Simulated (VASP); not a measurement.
Set up this calculation in VASP 6.6.1, as the native input.

* Task: single point
* Functional: PBE
* Dispersion: D3(BJ)
* Potentials or basis: VASP PAW PBE potentials, release 64 (Pb_d, Se)
* Cutoff: 520 eV
* k mesh: 10 × 10 × 10
* Occupations: gaussian, width 0.03 eV
* Spin: no spin polarisation
* Dipole correction: no
* Further INCAR settings: ALGO = Normal; EDIFF = 1e-06; NBANDS = 17

The structure of PbSe lies in POSCAR:

```
PbSe
1.0
   -0.1686898036      2.9827424356      3.0670873374
    2.9827424356     -0.1686898036      3.0670873374
    2.8140526321      2.8140526321      0.0000000000
Pb Se
1 1
Direct
    0.0000000000      0.0000000000      0.0000000000
    0.5000000000      0.5000000000      0.5000000000
```

One way to write it, as run:

INCAR

```
SYSTEM = PbSe
  ALGO = Normal
  EDIFF = 1E-6
  ENCUT = 520
  GGA = PE
  ISIF = 2
  ISMEAR = 0
  IVDW = 12
  LASPH = .True.
  LCHARG = .True.
  LELF = .True.
  LREAL = .False.
  LVHAR = .True.
  LWAVE = .False.
  NBANDS = 17
  NELM = 80
  PREC = Accurate
  SIGMA = 0.03
```

KPOINTS

```
k-points
0
Gamma
  10 10 10
  0 0 0
```

Potentials or basis: VASP PAW PBE potentials, release 64 (Pb_d, Se).

The run is started by

```console
$ cat potpaw_PBE.64/Pb_d/POTCAR potpaw_PBE.64/Se/POTCAR > POTCAR
$ mpirun -np 1 vasp_std > vasp.out
```

Results of the run:

The pressure is 3.3 GPa and the band gap on the k mesh is zero (bands 10 and 11 overlap by 0.47 eV). The dispersion energy per atom is -0.389 eV.

Caveat: the cell stands under pressure; semilocal functionals underestimate gaps, and a narrow one can read as zero; spin-orbit coupling is left out, which moves the levels of the heavy elements.

Run time: 44 s on 1 thread of Intel(R) Xeon(R) 6975P-C (Granite Rapids), with other jobs on the host, peak memory 0.3 GiB.
